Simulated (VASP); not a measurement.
# Ag (P6_3/mmc) in VASP: single point with LDA

Aim: the single point of Ag with LDA.

All numbers are computed with VASP 6.6.1; they aren't measurements. Logs are shortened: lines on timing, memory, paths and dates and some standing lists are left out, and cuts for length are marked.

**1. The cell of the first run**

Symmetry: P6_3/mmc, No. 194, hexagonal system. The conventional cell has a = 2.860 Å, b = 2.860 Å, c = 4.547 Å, α = 90.00°, β = 90.00°, γ = 120.00°. Ag (site symmetry -6m2) has 12 Ag at 2.81 to 2.86 Å within 3.7 Å.

This isn't the form of Ag at room conditions, which is fcc.

**2. Single point, LDA**

INCAR

```
SYSTEM = Ag
ALGO     = Normal         ! electronic algorithm
EDIFF    = 1E-6           ! SCF threshold, eV
ENCUT    = 500            ! plane-wave cutoff, eV
GGA      = CA             ! functional
GGA_COMPAT= .FALSE.      
ISIF     = 2              ! what is computed and relaxed
ISMEAR   = 0              ! smearing method
LASPH    = .TRUE.         ! aspherical terms in the spheres
LCHARG   = .TRUE.         ! write CHGCAR
LELF     = .TRUE.         ! ELF
LREAL    = .FALSE.        ! projectors in reciprocal space
LVHAR    = .TRUE.       
LWAVE    = .FALSE.        ! write WAVECAR
NBANDS   = 18             ! bands
NELM     = 120            ! most SCF steps
PREC     = Accurate       ! precision mode
SIGMA    = 0.1            ! smearing width, eV
```

KPOINTS

```
k-points
0
G
  8 8 4
  0 0 0
```

POSCAR

```
Ag
1.0
    2.8604603343      0.0000000000      0.0000000000
   -1.4302301671      2.4772313160      0.0000000000
    0.0000000000      0.0000000000      4.5465323978
Ag
2
Direct
    0.3333333333      0.6666666667      0.2500000000
    0.6666666667      0.3333333333      0.7500000000
```

Potentials or basis: VASP PAW LDA potentials, release 64 (Ag).

The run is started by

```
$ cat potpaw_LDA.64/Ag/POTCAR > POTCAR
$ mpirun -np 1 vasp_std > vasp.out
```

OUTCAR:

```text
SYSTEM = Ag
   EDIFF = 1E-6
   ENCUT = 500
   GGA = CA
   ISIF = 2
   ISMEAR = 0
   LASPH = .TRUE.
   LREAL = .FALSE.
   NELM = 120
   PREC = Accurate

 ion  position               nearest neighbor table
   1  0.333  0.667  0.250-   2 2.81   2 2.81   2 2.81   2 2.81   2 2.81   2 2.81
   2  0.667  0.333  0.750-   1 2.81   1 2.81   1 2.81   1 2.81   1 2.81   1 2.81

  LATTYP: Found a hexagonal cell.
 ALAT       =     2.8604603343
 C/A-ratio  =     1.5894408125

  Lattice vectors:

 A1 = (   2.8604603343,   0.0000000000,   0.0000000000)
 A2 = (  -1.4302301671,   2.4772313160,   0.0000000000)
 A3 = (   0.0000000000,   0.0000000000,   4.5465323978)

Analysis of symmetry for initial positions (statically):
=====================================================================
 Subroutine PRICEL returns:
 Original cell was already a primitive cell.

 Routine SETGRP: Setting up the symmetry group for a
 hexagonal supercell.

 Subroutine GETGRP returns: Found 24 space group operations
 (whereof 12 operations were pure point group operations)
 out of a pool of 24 trial point group operations.

The static configuration has the point symmetry D_3d.
 The point group associated with its full space group is D_6h.

Analysis of symmetry for dynamics (positions and initial velocities):
=====================================================================
 Subroutine PRICEL returns:
 Original cell was already a primitive cell.

 Routine SETGRP: Setting up the symmetry group for a
 hexagonal supercell.

 Subroutine GETGRP returns: Found 24 space group operations
 (whereof 12 operations were pure point group operations)
 out of a pool of 24 trial point group operations.

The dynamic configuration has the point symmetry D_3d.
 The point group associated with its full space group is D_6h.

 Subroutine INISYM returns: Found 24 space group operations
 (whereof 12 operations are pure point group operations),
 and found     1 'primitive' translations

----------------------------------------------------------------------------------------

                                     Primitive cell

  volume of cell :      32.2168

  direct lattice vectors                    reciprocal lattice vectors
     2.860460334  0.000000000  0.000000000     0.349594080  0.201838236  0.000000000
    -1.430230167  2.477231316  0.000000000     0.000000000  0.403676473  0.000000000
     0.000000000  0.000000000  4.546532398     0.000000000  0.000000000  0.219947844

  length of vectors
     2.860460334  2.860460334  4.546532398     0.403676473  0.403676473  0.219947844

  position of ions in fractional coordinates (direct lattice)
     0.333333333  0.666666667  0.250000000
     0.666666667  0.333333333  0.750000000

  ion indices of the primitive-cell ions
   primitive index   ion index
                 1           1
                 2           2

----------------------------------------------------------------------------------------

 KPOINTS: k-points

Automatic generation of k-mesh.
 Grid dimensions read from file:
 generate k-points for:    8    8    4

 Generating k-lattice:

  Cartesian coordinates                     Fractional coordinates (reciprocal lattice)
     0.043699260  0.025229780  0.000000000     0.125000000 -0.000000000  0.000000000
     0.000000000  0.050459559  0.000000000     0.000000000  0.125000000  0.000000000
     0.000000000  0.000000000  0.054986961     0.000000000  0.000000000  0.250000000

  Length of vectors
     0.050459559  0.050459559  0.054986961

  Shift w.r.t. Gamma in fractional coordinates (k-lattice)
     0.000000000  0.000000000  0.000000000

 Subroutine IBZKPT returns following result:
 ===========================================

 Found     30 irreducible k-points:

 Following reciprocal coordinates:
            Coordinates               Weight
  0.000000  0.000000  0.000000      1.000000
  0.125000  0.000000  0.000000      6.000000
  0.250000  0.000000  0.000000      6.000000
  0.375000  0.000000  0.000000      6.000000
  0.500000  0.000000  0.000000      3.000000
  0.125000  0.125000  0.000000      6.000000
[... 16 lines left out ...]
  0.250000  0.000000  0.500000      6.000000
  0.375000  0.000000  0.500000      6.000000
 [... further k-points ...]
   k-points           NKPTS =     30   k-points in BZ     NKDIM =     30   number of bands    NBANDS=     18
   number of dos      NEDOS =    301   number of ions     NIONS =      2
   total plane-waves  NPLWV =  20736
   dimension x,y,z NGX =    24 NGY =   24 NGZ =   36
   dimension x,y,z NGXF=    48 NGYF=   48 NGZF=   72
   ions per type =               2
   NGX,Y,Z   is equivalent  to a cutoff of  13.95, 13.95, 13.16 a.u.
   NGXF,Y,Z  is equivalent  to a cutoff of  27.90, 27.90, 26.33 a.u.
 SYSTEM =  Ag
   PREC   = accura    normal or accurate (medium, high low for compatibility)
   ISTART =      0    job   : 0-new  1-cont  2-samecut
   ICHARG =      2    charge: 1-file 2-atom 10-const
   ISPIN  =      1    spin polarized calculation?
   LNONCOLLINEAR =      F non collinear calculations
   LSORBIT =      F    spin-orbit coupling
   LASPH  =      T    aspherical Exc in radial PAW
   ENCUT  =  500.0 eV  36.75 Ry    6.06 a.u.   5.22  5.22  8.29*2*pi/ulx,y,z
   NELM   =    120;   NELMIN=  2; NELMDL= -5     # of ELM steps
   EDIFF  = 0.1E-05   stopping-criterion for ELM
   LREAL  =      F    real-space projection
   EDIFFG = 0.1E-04   stopping-criterion for IOM
   NSW    =      0    number of steps for IOM
   IBRION =     -1    ionic relax: 0-MD 1-quasi-New 2-CG
   NFREE  =      0    steps in history (QN), initial steepest desc. (CG)
   ISIF   =      2    stress and relaxation
   ISYM   =      2    0-nonsym 1-usesym 2-fastsym
   POTIM  = 0.5000    time-step for ionic-motion
   TEBEG  =    0.0;   TEEND  =   0.0 temperature during run
   PSTRESS=    0.0 pullay stress
   NELECT =      22.0000    total number of electrons
   NUPDOWN=      -1.0000    fix difference up-down
   EMIN   =  10.00;   EMAX   =-10.00  energy-range for DOS
   EFERMI =   0.00;   METHOD = LEGACY
   ISMEAR =     0;   SIGMA  =   0.10  broadening in eV -4-tet -1-fermi 0-gaus
   EFERMI_NEDOS =   21; number of points for ismear=-14 and -15
   IALGO  =     38    algorithm
   IMIX   =      4    mixing-type and parameters
     AMIX     =   0.40;   BMIX     =  1.00
     AMIX_MAG =   1.60;   BMIX_MAG =  1.00
  volume/ion in A,a.u.               =      16.11       108.70
  Fermi-wavevector in a.u.,A,eV,Ry     =   1.441633  2.724292 28.277077  2.078306
  Thomas-Fermi vector in A             =   2.560244
   LORBIT       =      0    0 simple, 1 ext, 2 COOP (PROOUT), +10 PAW based schemes
   GGA     = CA    functional components
   LHFCALC =     F    Hartree Fock is set to
   AEXX    =    0.0000 exact exchange contribution
   IVDW    =     0    specifies the selected vdW correction
   LEPSILON=     F    determine dielectric tensor
   LRPA    =     F    only Hartree local field effects (RPA)
 non-spin polarized calculation
 Gauss-broadening in eV      SIGMA  =   0.10
  energy-cutoff  :      500.00
  volume of cell :       32.22
 maximum number of plane-waves:       832
 NGX is ok and might be reduce to    24

 number of electron      21.9999992 magnetization

 Free energy of the ion-electron system (eV)
  ---------------------------------------------------
  ext. energy  EPLUGINS =         0.00000000
  ---------------------------------------------------
  free energy    TOTEN  =        -7.51961229 eV

  energy without entropy =       -7.51367816  energy(sigma->0) =       -7.51664523

 E-fermi :   8.8122     XC(G=0): -12.9183

 val. band max:        8.7216894518   @ k =   0.3750   0.1250   0.2500
 cond. band min:       8.8278637608   @ k =   0.1250   0.1250   0.2500
 fundamental gap:      0.1061743090
 Fermi energy:         8.8122067737

 k-point     1 :       0.0000    0.0000    0.0000
  band No.  band energies     occupation
      1       0.7157      2.00000
      2       2.2195      2.00000
      3       4.1003      2.00000
      4       4.1003      2.00000
      5       4.1040      2.00000
      6       4.3974      2.00000
[... 10 lines left out ...]
     17      27.3577      0.00000
     18      27.3577      0.00000

 k-point     2 :       0.1250    0.0000    0.0000
  band No.  band energies     occupation
      1       1.1480      2.00000
      2       2.4566      2.00000
      3       3.7847      2.00000
      4       4.2916      2.00000
      5       4.3426      2.00000
      6       4.3864      2.00000
[... 10 lines left out ...]
     17      27.4654      0.00000
     18      28.1387      0.00000

 k-point     3 :       0.2500    0.0000    0.0000
  band No.  band energies     occupation
      1       2.1576      2.00000
      2       2.7169      2.00000
      3       3.5904      2.00000
      4       3.7370      2.00000
      5       4.2067      2.00000
      6       4.2333      2.00000
[... 10 lines left out ...]
     17      25.3855      0.00000
     18      26.8112      0.00000

 k-point     4 :       0.3750    0.0000    0.0000
  band No.  band energies     occupation
      1       2.4361      2.00000
      2       2.6818      2.00000
      3       2.9081      2.00000
      4       3.9605      2.00000
      5       4.4596      2.00000
      6       4.4861      2.00000
[... 10 lines left out ...]
     17      21.8511      0.00000
     18      25.5186      0.00000

 k-point     5 :       0.5000    0.0000    0.0000
  band No.  band energies     occupation
      1       2.3052      2.00000
      2       2.6650      2.00000
      3       2.6768      2.00000
      4       3.8669      2.00000
      5       4.4019      2.00000
      6       4.6193      2.00000
[... 10 lines left out ...]
     17      19.9976      0.00000
     18      24.9672      0.00000

 k-point     6 :       0.1250    0.1250    0.0000
  band No.  band energies     occupation
      1       1.9123      2.00000
      2       2.7904      2.00000
      3       3.5081      2.00000
      4       3.8780      2.00000
      5       4.1889      2.00000
      6       4.2410      2.00000
[... 10 lines left out ...]
     17      27.0166      0.00000
     18      27.2062      0.00000

 k-point     7 :       0.2500    0.1250    0.0000
  band No.  band energies     occupation
      1       2.7640      2.00000
      2       2.8236      2.00000
      3       3.1535      2.00000
      4       3.7162      2.00000
      5       3.9515      2.00000
      6       4.3695      2.00000
[... 10 lines left out ...]
     17      23.9374      0.00000
     18      25.2212      0.00000

 k-point     8 :       0.3750    0.1250    0.0000
  band No.  band energies     occupation
      1       2.5651      2.00000
      2       2.7283      2.00000
      3       2.8771      2.00000
      4       3.8586      2.00000
      5       4.3726      2.00000
      6       4.4537      2.00000
[... 10 lines left out ...]
     17      20.7583      0.00000
     18      24.2119      0.00000
[... 229 lines left out ...]
     17      21.0245      0.00000
     18      25.5687      0.00000

 k-point    20 :       0.3750    0.2500    0.2500
  band No.  band energies     occupation
      1       2.7341      2.00000
      2       3.1453      2.00000
      3       3.3095      2.00000
      4       3.4796      2.00000
      5       3.9842      2.00000
      6       4.4395      2.00000
[... 10 lines left out ...]
     17      22.9118      0.00000
     18      22.9885      0.00000

 k-point    21 :       0.0000    0.0000    0.5000
  band No.  band energies     occupation
      1       2.2615      2.00000
      2       2.2615      2.00000
      3       3.9980      2.00000
      4       3.9980      2.00000
      5       3.9980      2.00000
      6       3.9980      2.00000
[... 10 lines left out ...]
     17      28.0522      0.00000
     18      28.0522      0.00000

 k-point    22 :       0.1250    0.0000    0.5000
  band No.  band energies     occupation
      1       2.6201      2.00000
      2       2.6201      2.00000
      3       3.6440      2.00000
      4       3.6440      2.00000
      5       4.1889      2.00000
      6       4.1889      2.00000
[... 10 lines left out ...]
     17      26.3221      0.00000
     18      26.3221      0.00000

 k-point    23 :       0.2500    0.0000    0.5000
  band No.  band energies     occupation
      1       2.8380      2.00000
      2       2.8380      2.00000
      3       3.4528      2.00000
      4       3.4528      2.00000
      5       4.4541      2.00000
      6       4.4541      2.00000
[... 10 lines left out ...]
     17      25.1829      0.00000
     18      25.1829      0.00000

 k-point    24 :       0.3750    0.0000    0.5000
  band No.  band energies     occupation
      1       2.4916      2.00000
      2       2.4916      2.00000
      3       3.2423      2.00000
      4       3.2423      2.00000
      5       4.8300      2.00000
      6       4.8300      2.00000
[... 10 lines left out ...]
     17      23.4662      0.00000
     18      23.4662      0.00000

 [... further k-points ...]

------------------------ aborting loop because EDIFF is reached ----------------------------------------

  FORCE on cell =-STRESS in cart. coord.  units (eV):
  Direction    XX          YY          ZZ          XY          YZ          ZX
  --------------------------------------------------------------------------------------
  -------------------------------------------------------------------------------------
  Total        0.0338337      0.0338337      0.0346947      0.0000000     -0.0000000      0.0000000
  in kB        1.6825836      1.6825836      1.7254070      0.0000000     -0.0000000      0.0000000
  external PRESSURE =       1.6968581 kB  Pullay stress =       0.0000000 kB

 VOLUME and BASIS-vectors are now :
 -----------------------------------------------------------------------------
  energy-cutoff  :      500.00
  volume of cell :       32.22
      direct lattice vectors                 reciprocal lattice vectors
     2.860460334  0.000000000  0.000000000     0.349594080  0.201838236  0.000000000
    -1.430230167  2.477231316  0.000000000     0.000000000  0.403676473  0.000000000
     0.000000000  0.000000000  4.546532398     0.000000000  0.000000000  0.219947844

 POSITION                                       TOTAL-FORCE (eV/Angst)
 -----------------------------------------------------------------------------------
     -0.00000      1.65149      1.13663        -0.000000      0.000000      0.000000
      1.43023      0.82574      3.40990         0.000000     -0.000000      0.000000
 -----------------------------------------------------------------------------------
    total drift:                               -0.000000      0.000000     -0.000000

  FREE ENERGIE OF THE ION-ELECTRON SYSTEM (eV)
  ---------------------------------------------------
  free  energy   TOTEN  =        -7.5196122938 eV

  energy  without entropy=       -7.5136781607  energy(sigma->0) =       -7.51664523
```

Wall time 8.8 s (1 thread of Intel Xeon (Emerald Rapids), shared host); peak memory 0.14 GiB.

What came out:

```
Free energy            : -7.5196 eV
Pressure               : 0.2 GPa
Band gap on the k mesh : zero (bands 11 and 12 overlap by 6.61 eV)
```

The gap in the log of VASP goes by the Fermi energy; the results here count the filled bands.